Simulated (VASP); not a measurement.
# W (Im-3m) in VASP: single point with r2SCAN

Aim: the single point of W with r2SCAN.

Everything below comes from runs of VASP 6.6.1. Logs are shortened: lines on timing, memory, paths and dates and some standing lists are left out, and cuts for length are marked.

## (1) The cell of the first run

It takes space group Im-3m (No. 229, cubic). The conventional cell has a = 3.169 Å, b = 3.169 Å, c = 3.169 Å, α = 90.00°, β = 90.00°, γ = 90.00°. Within 3.6 Å of W (site symmetry m-3m) lie 14 W at 2.74 to 3.17 Å.

## (2) Single point, r2SCAN

Input file POSCAR:

```
W
1.0
   -1.5843105328      1.5843105328      1.5843105328
    1.5843105328     -1.5843105328      1.5843105328
    1.5843105328      1.5843105328     -1.5843105328
W
1
Direct
    0.0000000000      0.0000000000      0.0000000000
```

Input file INCAR.step1:

```
ALGO     = Normal         # electronic algorithm
EDIFF    = 1E-5           # SCF threshold, eV
ENCUT    = 550            # plane-wave cutoff, eV
GGA      = PE             # functional
GGA_COMPAT= False        
ISMEAR   = -1             # smearing method
LASPH    = True           # aspherical terms in the spheres
LCHARG   = False          # write CHGCAR
LREAL    = False          # projectors in reciprocal space
LWAVE    = True           # write WAVECAR
NBANDS   = 13             # bands
NELM     = 120            # most SCF steps
PREC     = Accurate       # precision mode
SIGMA    = 0.08           # smearing width, eV
```

Input file INCAR.step2:

```
ALGO     = Normal         # electronic algorithm
EDIFF    = 1E-6           # SCF threshold, eV
ENCUT    = 550            # plane-wave cutoff, eV
GGA_COMPAT= False        
ISIF     = 2              # what is computed and relaxed
ISMEAR   = -1             # smearing method
ISTART   = 1            
LASPH    = True           # aspherical terms in the spheres
LCHARG   = True           # write CHGCAR
LELF     = True           # ELF
LMIXTAU  = True         
LREAL    = False          # projectors in reciprocal space
LVHAR    = True         
LWAVE    = False          # write WAVECAR
METAGGA  = R2SCAN         # meta-GGA
NBANDS   = 13             # bands
NELM     = 120            # most SCF steps
PREC     = Accurate       # precision mode
SIGMA    = 0.08           # smearing width, eV
```

Input file KPOINTS:

```
k-points
0
Gamma
  19 19 19
```

Potentials or basis: VASP PAW PBE potentials, release 64 (W_sv).

The run is started by

```sh
> cat potpaw_PBE.64/W_sv/POTCAR > POTCAR
> cp INCAR.step1 INCAR
> mpirun -np 1 vasp_std > vasp.out
> cp INCAR.step2 INCAR
> mpirun -np 1 vasp_std > vasp.out
```

OUTCAR:

```text
EDIFF = 1E-6
   ENCUT = 550
   ISIF = 2
   ISMEAR = -1
   ISTART = 1
   LASPH = True
   LREAL = False
   METAGGA = R2SCAN
   NELM = 120
   PREC = Accurate

 ion  position               nearest neighbor table
   1  0.000  0.000  0.000-

  LATTYP: Found a body centered cubic cell.
 ALAT       =     3.1686210656

  Lattice vectors:

 A1 = (  -1.5843105328,   1.5843105328,   1.5843105328)
 A2 = (   1.5843105328,  -1.5843105328,   1.5843105328)
 A3 = (   1.5843105328,   1.5843105328,  -1.5843105328)

Analysis of symmetry for initial positions (statically):
=====================================================================
 Subroutine PRICEL returns:
 Original cell was already a primitive cell.

 Routine SETGRP: Setting up the symmetry group for a
 body centered cubic supercell.

 Subroutine GETGRP returns: Found 48 space group operations
 (whereof 48 operations were pure point group operations)
 out of a pool of 48 trial point group operations.

The static configuration has the point symmetry O_h .

Analysis of symmetry for dynamics (positions and initial velocities):
=====================================================================
 Subroutine PRICEL returns:
 Original cell was already a primitive cell.

 Routine SETGRP: Setting up the symmetry group for a
 body centered cubic supercell.

 Subroutine GETGRP returns: Found 48 space group operations
 (whereof 48 operations were pure point group operations)
 out of a pool of 48 trial point group operations.

The dynamic configuration has the point symmetry O_h .

 Subroutine INISYM returns: Found 48 space group operations
 (whereof 48 operations are pure point group operations),
 and found     1 'primitive' translations

----------------------------------------------------------------------------------------

                                     Primitive cell

  volume of cell :      15.9067

  direct lattice vectors                    reciprocal lattice vectors
    -1.584310533  1.584310533  1.584310533     0.000000000  0.315594695  0.315594695
     1.584310533 -1.584310533  1.584310533     0.315594695  0.000000000  0.315594695
     1.584310533  1.584310533 -1.584310533     0.315594695  0.315594695  0.000000000

  length of vectors
     2.744106338  2.744106338  2.744106338     0.446318298  0.446318298  0.446318298

  position of ions in fractional coordinates (direct lattice)
     0.000000000  0.000000000  0.000000000

  ion indices of the primitive-cell ions
   primitive index   ion index
                 1           1

----------------------------------------------------------------------------------------

 KPOINTS: k-points

Automatic generation of k-mesh.
 Grid dimensions read from file:
 generate k-points for:   19   19   19

 Generating k-lattice:

  Cartesian coordinates                     Fractional coordinates (reciprocal lattice)
     0.000000000  0.016610247  0.016610247     0.052631579  0.000000000  0.000000000
     0.016610247  0.000000000  0.016610247     0.000000000  0.052631579  0.000000000
     0.016610247  0.016610247  0.000000000     0.000000000  0.000000000  0.052631579

  Length of vectors
     0.023490437  0.023490437  0.023490437

  Shift w.r.t. Gamma in fractional coordinates (k-lattice)
     0.000000000  0.000000000  0.000000000

 Subroutine IBZKPT returns following result:
 ===========================================

 Found    220 irreducible k-points:

 Following reciprocal coordinates:
            Coordinates               Weight
  0.000000  0.000000  0.000000      1.000000
  0.052632  0.000000  0.000000     12.000000
  0.105263  0.000000  0.000000     12.000000
  0.157895  0.000000  0.000000     12.000000
  0.210526  0.000000  0.000000     12.000000
  0.263158  0.000000  0.000000     12.000000
[... 16 lines left out ...]
  0.263158  0.105263  0.000000     48.000000
  0.315789  0.105263  0.000000     48.000000
 [... further k-points ...]
   k-points           NKPTS =    220   k-points in BZ     NKDIM =    220   number of bands    NBANDS=     13
   number of dos      NEDOS =    301   number of ions     NIONS =      1
   total plane-waves  NPLWV =  13824
   dimension x,y,z NGX =    24 NGY =   24 NGZ =   24
   dimension x,y,z NGXF=    48 NGYF=   48 NGZF=   48
   ions per type =               1
   NGX,Y,Z   is equivalent  to a cutoff of  14.54, 14.54, 14.54 a.u.
   NGXF,Y,Z  is equivalent  to a cutoff of  29.08, 29.08, 29.08 a.u.
 SYSTEM =  unknown system
   PREC   = accura    normal or accurate (medium, high low for compatibility)
   ISTART =      1    job   : 0-new  1-cont  2-samecut
   ICHARG =      0    charge: 1-file 2-atom 10-const
   ISPIN  =      1    spin polarized calculation?
   LNONCOLLINEAR =      F non collinear calculations
   LSORBIT =      F    spin-orbit coupling
   LASPH  =      T    aspherical Exc in radial PAW
   ENCUT  =  550.0 eV  40.42 Ry    6.36 a.u.   5.25  5.25  5.25*2*pi/ulx,y,z
   NELM   =    120;   NELMIN=  2; NELMDL=  0     # of ELM steps
   EDIFF  = 0.1E-05   stopping-criterion for ELM
   LREAL  =      F    real-space projection
[... 7 lines left out ...]
   TEBEG  =    0.0;   TEEND  =   0.0 temperature during run
   PSTRESS=    0.0 pullay stress
   NELECT =      14.0000    total number of electrons
   NUPDOWN=      -1.0000    fix difference up-down
   EMIN   =  10.00;   EMAX   =-10.00  energy-range for DOS
   EFERMI =   0.00;   METHOD = LEGACY
   ISMEAR =    -1;   SIGMA  =   0.08  broadening in eV -4-tet -1-fermi 0-gaus
   EFERMI_NEDOS =   21; number of points for ismear=-14 and -15
   IALGO  =     38    algorithm
   IMIX   =      4    mixing-type and parameters
     AMIX     =   0.40;   BMIX     =  1.00
     AMIX_MAG =   1.60;   BMIX_MAG =  1.00
  volume/ion in A,a.u.               =      15.91       107.34
  Fermi-wavevector in a.u.,A,eV,Ry     =   1.568883  2.964759 33.489293  2.461394
  Thomas-Fermi vector in A             =   2.670848
   LORBIT       =      0    0 simple, 1 ext, 2 COOP (PROOUT), +10 PAW based schemes
   METAGGA = R2SCAN    functional components
   LHFCALC =     F    Hartree Fock is set to
   AEXX    =    0.0000 exact exchange contribution
   IVDW    =     0    specifies the selected vdW correction
   LEPSILON=     F    determine dielectric tensor
   LRPA    =     F    only Hartree local field effects (RPA)
 non-spin polarized calculation
  energy-cutoff  :      550.00
  volume of cell :       15.91
 maximum number of plane-waves:       478
 NGX is ok and might be reduce to    24

 number of electron      14.0000002 magnetization

 Free energy of the ion-electron system (eV)
  ---------------------------------------------------
  ext. energy  EPLUGINS =         0.00000000
  ---------------------------------------------------
  free energy    TOTEN  =       -51.35790944 eV

  energy without entropy =      -51.35019324  energy(sigma->0) =      -51.35405134

 E-fermi :  11.1995     XC(G=0): -14.9369

 val. band max:       11.1613762063   @ k =  -0.4737   0.4737   0.0526
 cond. band min:      11.1996972672   @ k =  -0.3158   0.3158   0.2105
 fundamental gap:      0.0383210609
 Fermi energy:        11.1994762573

 k-point     1 :       0.0000    0.0000    0.0000
  band No.  band energies     occupation
      1     -64.8789      2.00000
      2     -27.7440      2.00000
      3     -27.7440      2.00000
      4     -27.7440      2.00000
      5       1.1303      2.00000
      6       9.9629      2.00000
      7       9.9629      2.00000
      8       9.9629      2.00000
      9      13.7961      0.00000
     10      13.7961      0.00000
     11      26.4904      0.00000
     12      26.4904      0.00000
     13      26.4904      0.00000

 k-point     2 :       0.0526    0.0000    0.0000
  band No.  band energies     occupation
      1     -64.8750      2.00000
      2     -27.7839      2.00000
      3     -27.7564      2.00000
      4     -27.7442      2.00000
      5       1.2703      2.00000
      6       9.8763      2.00000
      7       9.9430      2.00000
      8      10.0972      2.00000
      9      13.6537      0.00000
     10      13.7954      0.00000
     11      26.6104      0.00000
     12      26.7291      0.00000
     13      26.8313      0.00000

 k-point     3 :       0.1053    0.0000    0.0000
  band No.  band energies     occupation
      1     -64.8634      2.00000
      2     -27.8982      2.00000
      3     -27.7918      2.00000
      4     -27.7448      2.00000
      5       1.6766      2.00000
      6       9.6352      2.00000
      7       9.8614      2.00000
      8      10.4960      1.99970
      9      13.3350      0.00000
     10      13.7999      0.00000
     11      26.9164      0.00000
     12      27.4250      0.00000
     13      27.7102      0.00000
[... 305 lines left out ...]
 k-point    23 :       0.2632    0.1053    0.0000
  band No.  band energies     occupation
      1     -64.7685      2.00000
      2     -28.7244      2.00000
      3     -28.0752      2.00000
      4     -27.8015      2.00000
      5       4.7841      2.00000
      6       8.1531      2.00000
      7       9.0417      2.00000
      8      13.0062      0.00000
      9      14.4617      0.00000
     10      14.9520      0.00000
     11      25.5376      0.00000
     12      27.0101      0.00000
     13      31.7696      0.00000

 k-point    24 :       0.3158    0.1053    0.0000
  band No.  band energies     occupation
      1     -64.7489      2.00000
      2     -28.8783      2.00000
      3     -28.1462      2.00000
      4     -27.8040      2.00000
      5       5.0653      2.00000
      6       7.8875      2.00000
      7       9.5642      2.00000
      8      13.2995      0.00000
      9      14.5958      0.00000
     10      16.2295      0.00000
     11      24.3471      0.00000
     12      25.6118      0.00000
     13      30.4415      0.00000

 [... further k-points ...]

------------------------ aborting loop because EDIFF is reached ----------------------------------------

  FORCE on cell =-STRESS in cart. coord.  units (eV):
  Direction    XX          YY          ZZ          XY          YZ          ZX
  --------------------------------------------------------------------------------------
  -------------------------------------------------------------------------------------
  Total        0.1242000      0.1242000      0.1242000     -0.0000000     -0.0000000      0.0000000
  in kB       12.5098304     12.5098304     12.5098304     -0.0000000     -0.0000000      0.0000000
  external PRESSURE =      12.5098304 kB  Pullay stress =       0.0000000 kB

 VOLUME and BASIS-vectors are now :
 -----------------------------------------------------------------------------
  energy-cutoff  :      550.00
  volume of cell :       15.91
      direct lattice vectors                 reciprocal lattice vectors
    -1.584310533  1.584310533  1.584310533     0.000000000  0.315594695  0.315594695
     1.584310533 -1.584310533  1.584310533     0.315594695  0.000000000  0.315594695
     1.584310533  1.584310533 -1.584310533     0.315594695  0.315594695  0.000000000

 POSITION                                       TOTAL-FORCE (eV/Angst)
 -----------------------------------------------------------------------------------
      0.00000      0.00000      0.00000        -0.000000      0.000000      0.000000
 -----------------------------------------------------------------------------------
    total drift:                                0.000000      0.000000     -0.000000

  FREE ENERGIE OF THE ION-ELECTRON SYSTEM (eV)
  ---------------------------------------------------
  free  energy   TOTEN  =       -51.3579094427 eV

  energy  without entropy=      -51.3501932404  energy(sigma->0) =      -51.35405134
```

Run time: 2.2 min. Hardware: 1 thread of Intel Xeon 8481C, shared host; peak memory 0.18 GiB.

Results:

```
Free energy            : -51.3579 eV
Pressure               : 1.3 GPa
Band gap on the k mesh : zero (bands 7 and 8 overlap by 6.23 eV)
```

Caveat: the PAW data sets were made with another functional, which shifts forces and pressure a little; spin-orbit coupling is left out, which moves the levels of the heavy elements.

The gap in the log of VASP goes by the Fermi energy; the results here count the filled bands.